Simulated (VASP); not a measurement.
# AlAs (an interface model) in VASP: notebook

Runs on AlAs (an interface model). Level: PBE. Tasks: single point.

Everything below comes from runs of VASP 6.6.1. Logs are shortened: lines on timing, memory, paths and dates and some standing lists are left out, and cuts for length are marked.

### Step 1. The cell of the first run

The cell holds layers of an interface, 22 atoms: a = 4.050 Å, b = 4.050 Å, c = 37.865 Å, α = 90.00°, β = 90.00°, γ = 120.00°.

### Step 2. Single point, PBE

The input, INCAR:

```
SYSTEM = AlAs
ALGO     = Normal         ! electronic algorithm
EDIFF    = 1E-7           ! SCF threshold, eV
ENCUT    = 520            ! plane-wave cutoff, eV
GGA      = PE             ! functional
ISIF     = 2              ! what is computed and relaxed
ISMEAR   = 0              ! smearing method
LASPH    = .TRUE.         ! aspherical terms in the spheres
LCHARG   = .FALSE.        ! write CHGCAR
LREAL    = Auto         
LWAVE    = .FALSE.        ! write WAVECAR
NBANDS   = 61             ! bands
NELM     = 100            ! most SCF steps
PREC     = Accurate       ! precision mode
SIGMA    = 0.05           ! smearing width, eV
```

The input, KPOINTS:

```
k-points
0
G
  12 12 1
  0 0 0
```

The input, POSCAR:

```
AlAs
1.0
    4.0500341462      0.0000000000      0.0000000000
   -2.0250170731      3.5074324568      0.0000000000
    0.0000000000      0.0000000000     37.8645064101
As Al
11 11
Direct
    0.6666666667      0.3333333333      0.0863014435
    0.3333333333      0.6666666667      1.0000000000
    0.0000000000      0.0000000000      0.1738667622
    0.6666666667      0.3333333333      0.3486407295
    0.3333333333      0.6666666667      0.2612135058
    0.0000000000      0.0000000000      0.4355206153
    0.6666666667      0.3333333333      0.9136985565
    0.0000000000      0.0000000000      0.8261332378
    0.6666666667      0.3333333333      0.6513592705
    0.3333333333      0.6666666667      0.7387864942
    0.0000000000      0.0000000000      0.5644793847
    0.3333333333      0.6666666667      0.0641802726
    0.6666666667      0.3333333333      0.1518090495
    0.0000000000      0.0000000000      0.2391863078
    0.3333333333      0.6666666667      0.3265127968
    0.6666666667      0.3333333333      0.4140390830
    0.0000000000      0.0000000000      0.5000000000
    0.3333333333      0.6666666667      0.9358197274
    0.6666666667      0.3333333333      0.8481909505
    0.0000000000      0.0000000000      0.7608136922
    0.3333333333      0.6666666667      0.6734872032
    0.6666666667      0.3333333333      0.5859609170
```

Potentials or basis: VASP PAW PBE potentials, release 64 (As, Al).

On the command line:

```
> cat potpaw_PBE.64/As/POTCAR potpaw_PBE.64/Al/POTCAR > POTCAR
> mpirun -np 1 vasp_std > vasp.out
```

OUTCAR:

```text
SYSTEM = AlAs
   EDIFF = 1E-7
   ENCUT = 520
   GGA = PE
   ISIF = 2
   ISMEAR = 0
   LASPH = .TRUE.
   LREAL = Auto
   NELM = 100
   PREC = Accurate

 ion  position               nearest neighbor table
   1  0.667  0.333  0.086-  13 2.48  12 2.48  12 2.48  12 2.48
   2  0.333  0.667  0.000-  12 2.43  18 2.43
   3  0.000  0.000  0.174-  14 2.47  13 2.48  13 2.48  13 2.48
   4  0.667  0.333  0.349-  16 2.48  15 2.48  15 2.48  15 2.48
   5  0.333  0.667  0.261-  15 2.47  14 2.48  14 2.48  14 2.48
   6  0.000  0.000  0.436-  17 2.44  16 2.48  16 2.48  16 2.48
   7  0.667  0.333  0.914-  19 2.48  18 2.48  18 2.48  18 2.48
   8  0.000  0.000  0.826-  20 2.47  19 2.48  19 2.48  19 2.48
   9  0.667  0.333  0.651-  22 2.48  21 2.48  21 2.48  21 2.48
  10  0.333  0.667  0.739-  21 2.47  20 2.48  20 2.48  20 2.48
  11  0.000  0.000  0.564-  17 2.44  22 2.48  22 2.48  22 2.48
  12  0.333  0.667  0.064-   2 2.43   1 2.48   1 2.48   1 2.48
  13  0.667  0.333  0.152-   1 2.48   3 2.48   3 2.48   3 2.48
  14  0.000  0.000  0.239-   3 2.47   5 2.48   5 2.48   5 2.48
  15  0.333  0.667  0.327-   5 2.47   4 2.48   4 2.48   4 2.48
  16  0.667  0.333  0.414-   6 2.48   6 2.48   6 2.48   4 2.48
  17  0.000  0.000  0.500-   6 2.44  11 2.44
  18  0.333  0.667  0.936-   2 2.43   7 2.48   7 2.48   7 2.48
  19  0.667  0.333  0.848-   7 2.48   8 2.48   8 2.48   8 2.48
  20  0.000  0.000  0.761-   8 2.47  10 2.48  10 2.48  10 2.48
  21  0.333  0.667  0.673-  10 2.47   9 2.48   9 2.48   9 2.48
  22  0.667  0.333  0.586-  11 2.48  11 2.48  11 2.48   9 2.48

  LATTYP: Found a hexagonal cell.
 ALAT       =     4.0500341462
 C/A-ratio  =     9.3491820175

  Lattice vectors:

 A1 = (   4.0500341462,   0.0000000000,   0.0000000000)
 A2 = (  -2.0250170731,   3.5074324568,   0.0000000000)
 A3 = (   0.0000000000,   0.0000000000,  37.8645064101)

Analysis of symmetry for initial positions (statically):
=====================================================================
 Subroutine PRICEL returns:
 Original cell was already a primitive cell.

 Routine SETGRP: Setting up the symmetry group for a
 hexagonal supercell.

 Subroutine GETGRP returns: Found 12 space group operations
 (whereof 12 operations were pure point group operations)
 out of a pool of 24 trial point group operations.

The static configuration has the point symmetry D_3h.

Analysis of symmetry for dynamics (positions and initial velocities):
=====================================================================
 Subroutine PRICEL returns:
 Original cell was already a primitive cell.

 Routine SETGRP: Setting up the symmetry group for a
 hexagonal supercell.

 Subroutine GETGRP returns: Found 12 space group operations
 (whereof 12 operations were pure point group operations)
 out of a pool of 24 trial point group operations.

The dynamic configuration has the point symmetry D_3h.

 Subroutine INISYM returns: Found 12 space group operations
 (whereof 12 operations are pure point group operations),
 and found     1 'primitive' translations

----------------------------------------------------------------------------------------

                                     Primitive cell

  volume of cell :     537.8737

  direct lattice vectors                    reciprocal lattice vectors
     4.050034146  0.000000000  0.000000000     0.246911498  0.142554420  0.000000000
    -2.025017073  3.507432457  0.000000000     0.000000000  0.285108840  0.000000000
     0.000000000  0.000000000 37.864506410     0.000000000  0.000000000  0.026409957

  length of vectors
     4.050034146  4.050034146 37.864506410     0.285108840  0.285108840  0.026409957

  position of ions in fractional coordinates (direct lattice)
     0.666666667  0.333333333  0.086301443
     0.333333333  0.666666667  0.000000000
     0.000000000  0.000000000  0.173866762
     0.666666667  0.333333333  0.348640729
     0.333333333  0.666666667  0.261213506
     0.000000000  0.000000000  0.435520615
[... 14 lines left out ...]
     0.333333333  0.666666667  0.673487203
     0.666666667  0.333333333  0.585960917

  ion indices of the primitive-cell ions
   primitive index   ion index
                 1           1
                 2           2
                 3           3
                 4           4
                 5           5
                 6           6
[... 14 lines left out ...]
                21          21
                22          22

----------------------------------------------------------------------------------------

 KPOINTS: k-points

Automatic generation of k-mesh.
 Grid dimensions read from file:
 generate k-points for:   12   12    1

 Generating k-lattice:

  Cartesian coordinates                     Fractional coordinates (reciprocal lattice)
     0.020575958  0.011879535  0.000000000     0.083333333  0.000000000  0.000000000
     0.000000000  0.023759070  0.000000000     0.000000000  0.083333333  0.000000000
     0.000000000  0.000000000  0.026409957     0.000000000  0.000000000  1.000000000

  Length of vectors
     0.023759070  0.023759070  0.026409957

  Shift w.r.t. Gamma in fractional coordinates (k-lattice)
     0.000000000  0.000000000  0.000000000

 Subroutine IBZKPT returns following result:
 ===========================================

 Found     19 irreducible k-points:

 Following reciprocal coordinates:
            Coordinates               Weight
  0.000000  0.000000  0.000000      1.000000
  0.083333 -0.000000  0.000000      6.000000
  0.166667  0.000000  0.000000      6.000000
  0.250000 -0.000000  0.000000      6.000000
  0.333333 -0.000000  0.000000      6.000000
  0.416667 -0.000000  0.000000      6.000000
[... 11 lines left out ...]
  0.333333  0.250000  0.000000     12.000000
  0.333333  0.333333  0.000000      2.000000
   k-points           NKPTS =     19   k-points in BZ     NKDIM =     19   number of bands    NBANDS=     61
   number of dos      NEDOS =    301   number of ions     NIONS =     22
   total plane-waves  NPLWV = 259200
   dimension x,y,z NGX =    30 NGY =   30 NGZ =  288
   dimension x,y,z NGXF=    60 NGYF=   60 NGZF=  576
   ions per type =              11  11
   NGX,Y,Z   is equivalent  to a cutoff of  12.31, 12.31, 12.64 a.u.
   NGXF,Y,Z  is equivalent  to a cutoff of  24.63, 24.63, 25.29 a.u.
 SYSTEM =  AlAs
   PREC   = accura    normal or accurate (medium, high low for compatibility)
   ISTART =      0    job   : 0-new  1-cont  2-samecut
   ICHARG =      2    charge: 1-file 2-atom 10-const
   ISPIN  =      1    spin polarized calculation?
   LNONCOLLINEAR =      F non collinear calculations
   LSORBIT =      F    spin-orbit coupling
   LASPH  =      T    aspherical Exc in radial PAW
   ENCUT  =  520.0 eV  38.22 Ry    6.18 a.u.   7.53  7.53 70.40*2*pi/ulx,y,z
   NELM   =    100;   NELMIN=  2; NELMDL= -5     # of ELM steps
   EDIFF  = 0.1E-06   stopping-criterion for ELM
   LREAL  =      T    real-space projection
   EDIFFG = 0.1E-05   stopping-criterion for IOM
   NSW    =      0    number of steps for IOM
   IBRION =     -1    ionic relax: 0-MD 1-quasi-New 2-CG
   NFREE  =      0    steps in history (QN), initial steepest desc. (CG)
   ISIF   =      2    stress and relaxation
   ISYM   =      2    0-nonsym 1-usesym 2-fastsym
   POTIM  = 0.5000    time-step for ionic-motion
   TEBEG  =    0.0;   TEEND  =   0.0 temperature during run
   PSTRESS=    0.0 pullay stress
   NELECT =      88.0000    total number of electrons
   NUPDOWN=      -1.0000    fix difference up-down
   EMIN   =  10.00;   EMAX   =-10.00  energy-range for DOS
   EFERMI =   0.00;   METHOD = LEGACY
   ISMEAR =     0;   SIGMA  =   0.05  broadening in eV -4-tet -1-fermi 0-gaus
   EFERMI_NEDOS =   21; number of points for ismear=-14 and -15
   IALGO  =     38    algorithm
   IMIX   =      4    mixing-type and parameters
     AMIX     =   0.40;   BMIX     =  1.00
     AMIX_MAG =   1.60;   BMIX_MAG =  1.00
  volume/ion in A,a.u.               =      24.45       164.99
  Fermi-wavevector in a.u.,A,eV,Ry     =   0.895383  1.692029 10.907942  0.801711
  Thomas-Fermi vector in A             =   2.017708
   LORBIT       =      0    0 simple, 1 ext, 2 COOP (PROOUT), +10 PAW based schemes
   GGA     = PE    functional components
   LHFCALC =     F    Hartree Fock is set to
   AEXX    =    0.0000 exact exchange contribution
   IVDW    =     0    specifies the selected vdW correction
   LEPSILON=     F    determine dielectric tensor
   LRPA    =     F    only Hartree local field effects (RPA)
 non-spin polarized calculation
 Gauss-broadening in eV      SIGMA  =   0.05
  energy-cutoff  :      520.00
  volume of cell :      537.87
 maximum number of plane-waves:     14575
   NGX = 15   NGY = 15   NGZ =141

 number of electron      87.9999989 magnetization

 Free energy of the ion-electron system (eV)
  ---------------------------------------------------
  ext. energy  EPLUGINS =         0.00000000
  ---------------------------------------------------
  free energy    TOTEN  =       -99.38446446 eV

  energy without entropy =      -99.37983633  energy(sigma->0) =      -99.38215039

 E-fermi :   4.1280     XC(G=0):  -8.7755

 val. band max:        4.1222819236   @ k =   0.2500  -0.0000   0.0000
 cond. band min:       4.1522930500   @ k =   0.4167   0.0833   0.0000
 fundamental gap:      0.0300111264
 Fermi energy:         4.1279599372

 k-point     1 :       0.0000    0.0000    0.0000
  band No.  band energies     occupation
      1      -8.5142      2.00000
      2      -8.4760      2.00000
      3      -8.2528      2.00000
      4      -8.2138      2.00000
      5      -7.9945      2.00000
      6      -7.9184      2.00000
[... 48 lines left out ...]
     55       5.9428      0.00000
     56       7.2930      0.00000

 k-point     2 :       0.0833   -0.0000    0.0000
  band No.  band energies     occupation
      1      -8.4578      2.00000
      2      -8.4191      2.00000
      3      -8.1971      2.00000
      4      -8.1582      2.00000
      5      -7.9415      2.00000
      6      -7.8660      2.00000
[... 48 lines left out ...]
     55       6.3791      0.00000
     56       7.0674      0.00000

 k-point     3 :       0.1667    0.0000    0.0000
  band No.  band energies     occupation
      1      -8.2938      2.00000
      2      -8.2531      2.00000
      3      -8.0350      2.00000
      4      -7.9968      2.00000
      5      -7.7880      2.00000
      6      -7.7150      2.00000
[... 877 lines left out ...]
 k-point    18 :       0.3333    0.2500    0.0000
  band No.  band energies     occupation
      1      -7.1807      2.00000
      2      -7.0785      2.00000
      3      -6.9272      2.00000
      4      -6.9121      2.00000
      5      -6.7975      2.00000
      6      -6.7932      2.00000
[... 48 lines left out ...]
     55       7.0541      0.00000
     56       7.2342      0.00000

 k-point    19 :       0.3333    0.3333    0.0000
  band No.  band energies     occupation
      1      -7.1148      2.00000
      2      -6.9941      2.00000
      3      -6.8533      2.00000
      4      -6.8532      2.00000
      5      -6.7490      2.00000
      6      -6.7490      2.00000
[... 48 lines left out ...]
     55       7.0560      0.00000
     56       7.0923      0.00000
 [bands above 56 left out]

------------------------ aborting loop because EDIFF is reached ----------------------------------------

  FORCE on cell =-STRESS in cart. coord.  units (eV):
  Direction    XX          YY          ZZ          XY          YZ          ZX
  --------------------------------------------------------------------------------------
  -------------------------------------------------------------------------------------
  Total       -3.2923060     -3.2923060      0.3883993      0.0000000      0.0000000     -0.0000000
  in kB       -9.8068714     -9.8068714      1.1569344      0.0000000      0.0000000     -0.0000000
  external PRESSURE =      -6.1522695 kB  Pullay stress =       0.0000000 kB

 VOLUME and BASIS-vectors are now :
 -----------------------------------------------------------------------------
  energy-cutoff  :      520.00
  volume of cell :      537.87
      direct lattice vectors                 reciprocal lattice vectors
     4.050034146  0.000000000  0.000000000     0.246911498  0.142554420  0.000000000
    -2.025017073  3.507432457  0.000000000     0.000000000  0.285108840  0.000000000
     0.000000000  0.000000000 37.864506410     0.000000000  0.000000000  0.026409957

 POSITION                                       TOTAL-FORCE (eV/Angst)
 -----------------------------------------------------------------------------------
      2.02502      1.16914      3.26776        -0.000000      0.000000     -0.020384
     -0.00000      2.33829      0.00000         0.000000     -0.000000      0.000000
      0.00000      0.00000      6.58338         0.000000      0.000000      0.014324
      2.02502      1.16914     13.20111        -0.000000     -0.000000      0.001472
     -0.00000      2.33829      9.89072        -0.000000      0.000000      0.014119
      0.00000      0.00000     16.49077         0.000000     -0.000000      0.001823
[... 14 lines left out ...]
     -0.00000      2.33829     25.50126        -0.000000     -0.000000     -0.004943
      2.02502      1.16914     22.18712         0.000000     -0.000000     -0.002475
 -----------------------------------------------------------------------------------
    total drift:                               -0.000002      0.000001      0.000000

  FREE ENERGIE OF THE ION-ELECTRON SYSTEM (eV)
  ---------------------------------------------------
  free  energy   TOTEN  =       -99.3844644557 eV

  energy  without entropy=      -99.3798363319  energy(sigma->0) =      -99.38215039
```

Wall time 20 min (1 thread of AMD EPYC 9R45 (Zen 5), shared host); peak memory 0.75 GiB.

What came out:

```
Free energy            : -99.3845 eV
Pressure               : -0.6 GPa
Largest force          : 0.020 eV/Å
Band gap on the k mesh : zero (band 44 reaches 4.84 eV, above the bottom of band 45 at 3.75 eV)
```

Forces in eV/Å, atoms in the order of the input:
```
As   0.000  0.000 -0.020
As   0.000  0.000  0.000
As   0.000  0.000  0.014
As   0.000  0.000  0.001
As   0.000  0.000  0.014
As   0.000  0.000  0.002
As   0.000  0.000  0.020
As   0.000  0.000 -0.014
As   0.000  0.000 -0.001
As   0.000  0.000 -0.014
As   0.000  0.000 -0.002
Al   0.000  0.000 -0.005
Al   0.000  0.000 -0.011
Al   0.000  0.000 -0.004
Al   0.000  0.000  0.005
Al   0.000  0.000  0.002
Al   0.000  0.000  0.000
Al   0.000  0.000  0.005
Al   0.000  0.000  0.011
Al   0.000  0.000  0.004
Al   0.000  0.000 -0.005
Al   0.000  0.000 -0.002
```

Levels at points of the mesh, in eV from the Fermi level:
```tsv
k point	band 41	band 42	band 43	band 44	band 45	band 46	band 47	band 48
(0.00, 0.00, 0.00)	-0.93	-0.93	-0.15	0.71	0.71	1.07	1.08	1.15
(0.50, 0.00, 0.00)	-1.83	-1.80	-1.56	-0.64	0.20	0.39	0.76	0.88
```

### Step 3. Single point, PBE

This run uses another cell than the first one, of 25.62 Å³/atom, 1.048 times its volume.

The input, INCAR:

```
PREC = Accurate ; ENCUT = 520
EDIFF = 1E-7 ; ISMEAR = 0
SIGMA = 0.05 ; LREAL = Auto
LASPH = T ; NELM = 100
ALGO = Normal ; ISIF = 2
LWAVE = F ; LCHARG = F
GGA = PE ; NBANDS = 61
```

The input, KPOINTS:

```
regular mesh
0
Gamma
  12 12 1
```

The input, POSCAR:

```
AlAs
1.0
    4.0500341462      0.0000000000      0.0000000000
   -2.0250170731      3.5074324568      0.0000000000
    0.0000000000      0.0000000000     39.6820683961
As Al
11 11
Direct
    0.6666666667      0.3333333333      0.0937916667
    0.3333333333      0.6666666667      1.0000000000
    0.0000000000      0.0000000000      0.1771250000
    0.6666666667      0.3333333333      0.3437916667
    0.3333333333      0.6666666667      0.2604583333
    0.0000000000      0.0000000000      0.4271250000
    0.6666666667      0.3333333333      0.9062083333
    0.0000000000      0.0000000000      0.8228750000
    0.6666666667      0.3333333333      0.6562083333
    0.3333333333      0.6666666667      0.7395416667
    0.0000000000      0.0000000000      0.5728750000
    0.3333333333      0.6666666667      0.0729583333
    0.6666666667      0.3333333333      0.1562916667
    0.0000000000      0.0000000000      0.2396250000
    0.3333333333      0.6666666667      0.3229583333
    0.6666666667      0.3333333333      0.4062916667
    0.0000000000      0.0000000000      0.5000000000
    0.3333333333      0.6666666667      0.9270416667
    0.6666666667      0.3333333333      0.8437083333
    0.0000000000      0.0000000000      0.7603750000
    0.3333333333      0.6666666667      0.6770416667
    0.6666666667      0.3333333333      0.5937083333
```

Potentials or basis: VASP PAW PBE potentials, release 64 (As, Al).

On the command line:

```
> cat potpaw_PBE.64/As/POTCAR potpaw_PBE.64/Al/POTCAR > POTCAR
> mpirun -np 1 vasp_std > vasp.out
```

Wall time 13 min (1 thread of AMD EPYC 9R45 (Zen 5), shared host); peak memory 0.76 GiB.

Results (log left out):

| Item | Value |
| --- | --- |
| Free energy | -98.0643 eV |
| Pressure | -1.8 GPa |
| Largest force | 1.053 eV/Å |
| Band gap on the k mesh | zero (band 44 reaches 4.32 eV, above the bottom of band 45 at 3.51 eV) |

Forces in eV/Å, atoms in the order of the input:
```
As   0.000  0.000 -0.391
As   0.000  0.000  0.000
As   0.000  0.000 -0.163
As   0.000  0.000 -0.193
As   0.000  0.000 -0.176
As   0.000  0.000  0.599
As   0.000  0.000  0.391
As   0.000  0.000  0.163
As   0.000  0.000  0.193
As   0.000  0.000  0.176
As   0.000  0.000 -0.599
Al   0.000  0.000 -1.053
Al   0.000  0.000  0.206
Al   0.000  0.000  0.176
Al   0.000  0.000  0.178
Al   0.000  0.000  0.341
Al   0.000  0.000  0.000
Al   0.000  0.000  1.053
Al   0.000  0.000 -0.206
Al   0.000  0.000 -0.176
Al   0.000  0.000 -0.178
Al   0.000  0.000 -0.341
```

Stress tensor (GPa, compression positive):
```
-1.31  0.00  0.00
 0.00 -1.31  0.00
 0.00  0.00 -2.87
```

Levels at points of the mesh, in eV from the Fermi level:
```
           k point  band 40  band 41  band 42  band 43  band 44  band 45  band 46  band 47  band 48  band 49
(0.00, 0.00, 0.00)    -0.48    -0.46    -0.46    -0.30     0.54     0.99     1.01     1.01     1.08     1.20
(0.50, 0.00, 0.00)    -1.77    -1.55    -1.44    -1.42    -0.36     0.11     0.34     0.37     0.75     0.88
```
